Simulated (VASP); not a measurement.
## TaS2: single point with PBE+D3(BJ)

The system is TaS2, a slab with vacuum.

```
Ta S
1.0
     3.54400    0.00000    0.00000
    -1.77200    3.06919    0.00000
     0.00000    0.00000   32.00000
Ta S
1 2
Direct
  0.00000 0.00000 0.50000
  0.33333 0.66667 0.54569
  0.66667 0.33333 0.45431
```

```yaml
Program: VASP 6.6.1
Task: single point
Functional: PBE
Dispersion: D3(BJ)
Potentials_or_basis: VASP PAW PBE potentials, release 64 (Ta_pv, S)
Cutoff: 400 eV
k_mesh: 15 × 15 × 1
Occupations: gaussian, width 0.1 eV
Spin: no spin polarisation
```

```json
{
 "Largest force": "0.103 eV/Å",
 "Band gap on the k mesh": "zero (an odd number of electrons rules out a gap without spin polarisation)",
 "Dispersion energy per atom": "-0.256 eV"
}
```

Forces on the atoms (eV/Å):
```
Ta   0.000  0.000  0.000
S    0.000  0.000 -0.103
S    0.000  0.000  0.103
```

Levels at points of the mesh, in eV from the Fermi level:
```tsv
k point	band 10	band 11	band 12	band 13	band 14	band 15
(0.00, 0.00, 0.00)	-1.18	-1.18	-0.11	-0.11	0.71	3.84
```

Run time: 3.7 min on 1 thread of Intel Xeon 8481C, with other jobs on the host, peak memory 0.37 GiB.

Caveat: spin-orbit coupling is left out, which moves the levels of the heavy elements; an odd number of electrons without spin polarisation forces a metal; a magnetic or distorted state may lie lower.
